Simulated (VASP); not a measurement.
The system is BaS.

```
Ba S
1.0
     0.00000    3.21420    3.21420
     3.21420    0.00000    3.21420
     3.21420    3.21420    0.00000
Ba S
1 1
Direct
  0.50000 0.50000 0.50000
  0.00000 0.00000 0.00000
```

Base run:

- Program: VASP 6.6.1
- Functional: PBEsol
- Potentials or basis: VASP PAW PBE potentials, release 64 (Ba_sv, S)
- Cutoff: 500 eV
- k mesh: 10 × 10 × 10
- Occupations: gaussian, width 0.05 eV
- Spin: no spin polarisation

Its results: band gap on the k mesh 2.02 eV (least direct gap 2.17 eV); pressure -1.3 GPa.

Question: The run is repeated on the same cell with these changes: functional from PBEsol to LDA; potentials or basis from VASP PAW PBE potentials, release 64 (Ba_sv, S) to VASP PAW LDA potentials, release 64 (Ba_sv, S). What comes out?

Answer: Band gap on the k mesh 1.94 eV (least direct gap 2.08 eV); pressure -2.6 GPa.

Caveats: spin-orbit coupling is left out, which moves the levels of the heavy elements; the PAW data sets were made with another functional, which shifts forces and pressure a little (at least some runs).

A k mesh can miss the band edges.

Wall-clock times with 2 atoms in the input: LDA single point, 55 s; PBEsol single point, 56 s. They ran on one MPI rank of AMD EPYC 7R13 (Zen 3). Launch command: `mpirun -np 1 vasp_std > vasp.out`. The times give a sense of scale, and aren't a controlled comparison. The hosts were shared with other jobs.
